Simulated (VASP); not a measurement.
# HfS2 in VASP: single point with PBE+D4

Aim: the single point of HfS2 with PBE+D4.

Program: VASP 6.6.1. These are calculated values, not measurements. Logs are shortened: lines on timing, memory, paths and dates and some standing lists are left out, and cuts for length are marked.

### 1 The cell of the first run

The cell holds a slab with vacuum, 3 atoms: a = 3.664 Å, b = 3.664 Å, c = 23.700 Å, α = 90.00°, β = 90.00°, γ = 120.00°.

### 2 Single point, PBE+D4

Contents of INCAR:

```
  ALGO = Normal
  DIPOL = 0.5 0.5 0.381
  EDIFF = 1E-6
  ENCUT = 400
  GGA = PE
  GGA_COMPAT = False
  IDIPOL = 3
  ISIF = 2
  ISMEAR = 0
  IVDW = 13
  LASPH = True
  LCHARG = False
  LDIPOL = True
  LREAL = False
  LWAVE = False
  NBANDS = 18
  NELM = 120
  NELMDL = -8
  PREC = Accurate
  SIGMA = 0.04
```

Contents of KPOINTS:

```
k-points
0
Gamma
  12 12 1
```

Contents of POSCAR:

```
HfS2
1.0
    3.6643476909      0.0000000000      0.0000000000
   -1.8321738454      3.1734181887      0.0000000000
    0.0000000000      0.0000000000     23.7000000000
S Hf
2 1
Direct
    0.3333333333      0.6666666667      0.3200857493
    0.6666666667      0.3333333333      0.4409958800
    0.0000000000      0.0000000000      0.3805360383
```

Potentials or basis: VASP PAW PBE potentials, release 64 (S, Hf_pv).

On the command line:

```bash
cat potpaw_PBE.64/S/POTCAR potpaw_PBE.64/Hf_pv/POTCAR > POTCAR
mpirun -np 1 vasp_std > vasp.out
```

OUTCAR:

```text
EDIFF = 1E-6
   ENCUT = 400
   GGA = PE
   ISIF = 2
   ISMEAR = 0
   IVDW = 13
   LASPH = True
   LREAL = False
   NELM = 120
   NELMDL = -8
   PREC = Accurate

 ion  position               nearest neighbor table
   1  0.333  0.667  0.320-   3 2.56   3 2.56   3 2.56
   2  0.667  0.333  0.441-   3 2.56   3 2.56   3 2.56
   3  0.000  0.000  0.381-   1 2.56   1 2.56   1 2.56   2 2.56   2 2.56   2 2.56

  LATTYP: Found a hexagonal cell.
 ALAT       =     3.6643476909
 C/A-ratio  =     6.4677268641

  Lattice vectors:

 A1 = (   3.6643476909,   0.0000000000,   0.0000000000)
 A2 = (  -1.8321738454,   3.1734181887,   0.0000000000)
 A3 = (   0.0000000000,   0.0000000000,  23.7000000000)

Analysis of symmetry for initial positions (statically):
=====================================================================
 Subroutine PRICEL returns:
 Original cell was already a primitive cell.

 Routine SETGRP: Setting up the symmetry group for a
 hexagonal supercell.

 Subroutine GETGRP returns: Found 12 space group operations
 (whereof  6 operations were pure point group operations)
 out of a pool of 24 trial point group operations.

The static configuration has the point symmetry C_3v.
 The point group associated with its full space group is D_3d.

Analysis of symmetry for dynamics (positions and initial velocities):
=====================================================================
 Subroutine PRICEL returns:
 Original cell was already a primitive cell.

 Routine SETGRP: Setting up the symmetry group for a
 hexagonal supercell.

 Subroutine GETGRP returns: Found 12 space group operations
 (whereof  6 operations were pure point group operations)
 out of a pool of 24 trial point group operations.

The dynamic configuration has the point symmetry C_3v.
 The point group associated with its full space group is D_3d.

 Subroutine INISYM returns: Found 12 space group operations
 (whereof  6 operations are pure point group operations),
 and found     1 'primitive' translations

----------------------------------------------------------------------------------------

                                     Primitive cell

  volume of cell :     275.5956

  direct lattice vectors                    reciprocal lattice vectors
     3.664347691  0.000000000  0.000000000     0.272899868  0.157558812  0.000000000
    -1.832173845  3.173418189  0.000000000     0.000000000  0.315117624  0.000000000
     0.000000000  0.000000000 23.700000000     0.000000000  0.000000000  0.042194093

  length of vectors
     3.664347691  3.664347691 23.700000000     0.315117624  0.315117624  0.042194093

  position of ions in fractional coordinates (direct lattice)
     0.333333333  0.666666667  0.320085749
     0.666666667  0.333333333  0.440995880
     0.000000000  0.000000000  0.380536038

  ion indices of the primitive-cell ions
   primitive index   ion index
                 1           1
                 2           2
                 3           3

----------------------------------------------------------------------------------------

 KPOINTS: k-points

Automatic generation of k-mesh.
 Grid dimensions read from file:
 generate k-points for:   12   12    1

 Generating k-lattice:

  Cartesian coordinates                     Fractional coordinates (reciprocal lattice)
     0.022741656  0.013129901  0.000000000     0.083333333 -0.000000000  0.000000000
     0.000000000  0.026259802  0.000000000     0.000000000  0.083333333  0.000000000
     0.000000000  0.000000000  0.042194093     0.000000000  0.000000000  1.000000000

  Length of vectors
     0.026259802  0.026259802  0.042194093

  Shift w.r.t. Gamma in fractional coordinates (k-lattice)
     0.000000000  0.000000000  0.000000000

 Subroutine IBZKPT returns following result:
 ===========================================

 Found     19 irreducible k-points:

 Following reciprocal coordinates:
            Coordinates               Weight
  0.000000  0.000000  0.000000      1.000000
  0.083333  0.000000  0.000000      6.000000
  0.166667  0.000000  0.000000      6.000000
  0.250000  0.000000  0.000000      6.000000
  0.333333 -0.000000  0.000000      6.000000
  0.416667  0.000000  0.000000      6.000000
[... 11 lines left out ...]
  0.333333  0.250000  0.000000     12.000000
  0.333333  0.333333  0.000000      2.000000
   k-points           NKPTS =     19   k-points in BZ     NKDIM =     19   number of bands    NBANDS=     18
   number of dos      NEDOS =    301   number of ions     NIONS =      3
   total plane-waves  NPLWV =  92160
   dimension x,y,z NGX =    24 NGY =   24 NGZ =  160
   dimension x,y,z NGXF=    48 NGYF=   48 NGZF=  320
   ions per type =               2   1
   NGX,Y,Z   is equivalent  to a cutoff of  10.89, 10.89, 11.22 a.u.
   NGXF,Y,Z  is equivalent  to a cutoff of  21.78, 21.78, 22.45 a.u.
 SYSTEM =  unknown system
   PREC   = accura    normal or accurate (medium, high low for compatibility)
   ISTART =      0    job   : 0-new  1-cont  2-samecut
   ICHARG =      2    charge: 1-file 2-atom 10-const
   ISPIN  =      1    spin polarized calculation?
   LNONCOLLINEAR =      F non collinear calculations
   LSORBIT =      F    spin-orbit coupling
   LASPH  =      T    aspherical Exc in radial PAW
   ENCUT  =  400.0 eV  29.40 Ry    5.42 a.u.   5.98  5.98 38.65*2*pi/ulx,y,z
   NELM   =    120;   NELMIN=  2; NELMDL= -8     # of ELM steps
   EDIFF  = 0.1E-05   stopping-criterion for ELM
   LREAL  =      F    real-space projection
   EDIFFG = 0.1E-04   stopping-criterion for IOM
   NSW    =      0    number of steps for IOM
   IBRION =     -1    ionic relax: 0-MD 1-quasi-New 2-CG
   NFREE  =      0    steps in history (QN), initial steepest desc. (CG)
   ISIF   =      2    stress and relaxation
   ISYM   =      2    0-nonsym 1-usesym 2-fastsym
   POTIM  = 0.5000    time-step for ionic-motion
   TEBEG  =    0.0;   TEEND  =   0.0 temperature during run
   PSTRESS=    0.0 pullay stress
   NELECT =      22.0000    total number of electrons
   NUPDOWN=      -1.0000    fix difference up-down
   EMIN   =  10.00;   EMAX   =-10.00  energy-range for DOS
   EFERMI =   0.00;   METHOD = LEGACY
   ISMEAR =     0;   SIGMA  =   0.04  broadening in eV -4-tet -1-fermi 0-gaus
   EFERMI_NEDOS =   21; number of points for ismear=-14 and -15
   IALGO  =     38    algorithm
   IMIX   =      4    mixing-type and parameters
     AMIX     =   0.40;   BMIX     =  1.00
     AMIX_MAG =   1.60;   BMIX_MAG =  1.00
  volume/ion in A,a.u.               =      91.87       619.94
  Fermi-wavevector in a.u.,A,eV,Ry     =   0.704896  1.332060  6.760438  0.496878
  Thomas-Fermi vector in A             =   1.790261
   LORBIT       =      0    0 simple, 1 ext, 2 COOP (PROOUT), +10 PAW based schemes
   GGA     = PE    functional components
   LHFCALC =     F    Hartree Fock is set to
   AEXX    =    0.0000 exact exchange contribution
   IVDW    =    13    specifies the selected vdW correction
   LEPSILON=     F    determine dielectric tensor
   LRPA    =     F    only Hartree local field effects (RPA)
 non-spin polarized calculation
 Gauss-broadening in eV      SIGMA  =   0.04
  energy-cutoff  :      400.00
  volume of cell :      275.60
 maximum number of plane-waves:      5046
 NGX is ok and might be reduce to    24
   NGX = 11   NGY = 11   NGZ = 77

 number of electron      22.0000000 magnetization

 dipolmoment           0.000000      0.000000     -0.001545 electrons x Angstroem

 Free energy of the ion-electron system (eV)
  ---------------------------------------------------
  ext. energy  EPLUGINS =         0.00000000
  ---------------------------------------------------
  free energy    TOTEN  =       -22.92070196 eV

  energy without entropy =      -22.92070196  energy(sigma->0) =      -22.92070196

 E-fermi :  -3.9265     XC(G=0):  -2.7760

 val. band max:       -4.1141033139   @ k =   0.0000   0.0000   0.0000
 cond. band min:      -2.7305201708   @ k =   0.5000   0.0000   0.0000
 fundamental gap:      1.3835831431
 Fermi energy:        -3.9265004738

 k-point     1 :       0.0000    0.0000    0.0000
  band No.  band energies     occupation
      1     -34.7769      2.00000
      2     -34.6668      2.00000
      3     -34.6668      2.00000
      4     -16.8293      2.00000
      5     -15.4354      2.00000
      6      -8.0381      2.00000
[... 10 lines left out ...]
     17       1.6730      0.00000
     18       1.9188      0.00000

 k-point     2 :       0.0833    0.0000    0.0000
  band No.  band energies     occupation
      1     -34.7746      2.00000
      2     -34.6786      2.00000
      3     -34.6695      2.00000
      4     -16.7517      2.00000
      5     -15.4423      2.00000
      6      -7.9540      2.00000
[... 10 lines left out ...]
     17       1.6232      0.00000
     18       2.0932      0.00000

 k-point     3 :       0.1667    0.0000    0.0000
  band No.  band energies     occupation
      1     -34.7686      2.00000
      2     -34.7106      2.00000
      3     -34.6767      2.00000
      4     -16.5335      2.00000
      5     -15.4604      2.00000
      6      -7.7313      2.00000
[... 10 lines left out ...]
     17       2.0491      0.00000
     18       2.4891      0.00000

 k-point     4 :       0.2500    0.0000    0.0000
  band No.  band energies     occupation
      1     -34.7613      2.00000
      2     -34.7528      2.00000
      3     -34.6866      2.00000
      4     -16.2217      2.00000
      5     -15.4782      2.00000
      6      -7.6182      2.00000
[... 270 lines left out ...]
      4     -15.5323      2.00000
      5     -15.4889      2.00000
      6      -7.9837      2.00000
[... 10 lines left out ...]
     17       3.7936      0.00000
     18       3.9533      0.00000

 k-point    18 :       0.3333    0.2500    0.0000
  band No.  band energies     occupation
      1     -34.8078      2.00000
      2     -34.7579      2.00000
      3     -34.7402      2.00000
      4     -15.4984      2.00000
      5     -15.3822      2.00000
      6      -8.0622      2.00000
[... 10 lines left out ...]
     17       3.7699      0.00000
     18       4.2003      0.00000

 k-point    19 :       0.3333    0.3333    0.0000
  band No.  band energies     occupation
      1     -34.7863      2.00000
      2     -34.7863      2.00000
      3     -34.7392      2.00000
      4     -15.4199      2.00000
      5     -15.4106      2.00000
      6      -7.7689      2.00000
[... 10 lines left out ...]
     17       3.8898      0.00000
     18       5.0247      0.00000

------------------------ aborting loop because EDIFF is reached ----------------------------------------

 vacuum level on the upper side and lower side of the slab       (xc-potential included)        -0.094        -0.072

  DFT-D4 for vdW energy calculation

  Edisp (eV):   -0.57655

  FORCE on cell =-STRESS in cart. coord.  units (eV):
  Direction    XX          YY          ZZ          XY          YZ          ZX
  --------------------------------------------------------------------------------------
  -------------------------------------------------------------------------------------
  Total      -1.00038    -1.00038    -0.19633    -0.00000     0.00000     0.00000
  in kB      -5.81573    -5.81573    -1.14138    -0.00000     0.00000     0.00000
  external pressure =       -4.26 kB  Pullay stress =        0.00 kB

 VOLUME and BASIS-vectors are now :
 -----------------------------------------------------------------------------
  energy-cutoff  :      400.00
  volume of cell :      275.60
      direct lattice vectors                 reciprocal lattice vectors
     3.664347691  0.000000000  0.000000000     0.272899868  0.157558812  0.000000000
    -1.832173845  3.173418189  0.000000000     0.000000000  0.315117624  0.000000000
     0.000000000  0.000000000 23.700000000     0.000000000  0.000000000  0.042194093

 POSITION                                       TOTAL-FORCE (eV/Angst)
 -----------------------------------------------------------------------------------
     -0.00000      2.11561      7.58603        -0.000000      0.000000      0.062288
      1.83217      1.05781     10.45160         0.000000     -0.000000     -0.062288
      0.00000      0.00000      9.01870         0.000000      0.000000     -0.000000
 -----------------------------------------------------------------------------------
    total drift:                               -0.000000      0.000000     -0.210289

  FREE ENERGIE OF THE ION-ELECTRON SYSTEM (eV)
  ---------------------------------------------------
  free  energy   TOTEN  =       -23.4972568141 eV

  energy  without entropy=      -23.4972568141  energy(sigma->0) =      -23.49725681

 vacuum level on the upper side and lower side of the slab         2.216         2.238
```

Run time: 68 s. Hardware: 1 thread of Intel Xeon 8481C, shared host; peak memory 0.29 GiB.

Results:

| Item | Value |
| --- | --- |
| Free energy | -23.4973 eV |
| Largest force | 0.062 eV/Å |
| Band gap on the k mesh | 1.38 eV (least direct gap 2.10 eV) |
| Dispersion energy per atom | -0.192 eV |

Forces on the atoms (eV/Å):
```
S    0.000  0.000  0.062
S    0.000  0.000 -0.062
Hf   0.000  0.000  0.000
```

Caveat: spin-orbit coupling is left out, which moves the levels of the heavy elements.
